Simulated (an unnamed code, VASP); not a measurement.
**ScGa5S in VASP and in the unnamed code**

```
Sc Ga S
1.0
     4.20000    0.00000    0.00000
     0.00000    4.20000    0.00000
     0.00000    0.00000    7.26000
Sc Ga S
1 5 1
Cartesian
  0.0000 0.0000 0.0000
  0.0000 2.1000 5.0094
  2.1000 0.0000 5.0094
  0.0000 2.1000 2.2506
  2.1000 0.0000 2.2506
  2.1000 2.1000 0.0000
  0.0000 0.0000 3.6300
```

Alike in both runs: task relaxation of cell and atoms; functional PBE; k mesh 4 × 4 × 3; occupations gaussian, width 0.2 eV; no spin polarisation.

```csv
,VASP,unnamed code
version,VASP 6.6.1,unnamed code
potentials or method,"VASP PAW PBE potentials, release 64 (Sc_sv, Ga_d, S)","scalar-relativistic, plane waves, PAW"
plane-wave cutoff (eV),600,420
valence electrons in the cell,82,82
```

```csv
,VASP,unnamed code,unnamed code less VASP
"gap on the k mesh at the Fermi level, each at its own relaxed structure (eV)",none,none,-
relaxed volume (Å³/atom),19.10,19.15,+0.051
relaxed length of the cell vector where the two differ most in proportion (Å),3.945,3.951,+0.0058
```

A gap of «none» marks a metal or a gap that the smearing closes.

The k mesh is coarse, so the values compare programs but aren't converged.

Time and hardware:

|  | VASP | unnamed code |
| --- | --- | --- |
| wall time | not given | 53 s |
| run on | 1 core | 1 thread |
| processor | Intel Xeon Platinum 8375C (Ice Lake) | Arm Neoverse V1 |
| launch command | `mpirun -np 1 vasp_std > vasp.out` | `dft run input.yaml --threads 1 --pin off --max-ram 2560MiB --backend cpu --events-out ev --progress --plain --runs-dir out` |

Each time is that of a single run on a shared host, so it is rough. The unnamed code's time covers its whole relaxation, of 8 steps. The unnamed code was a development build. These times show the scale of the cost.
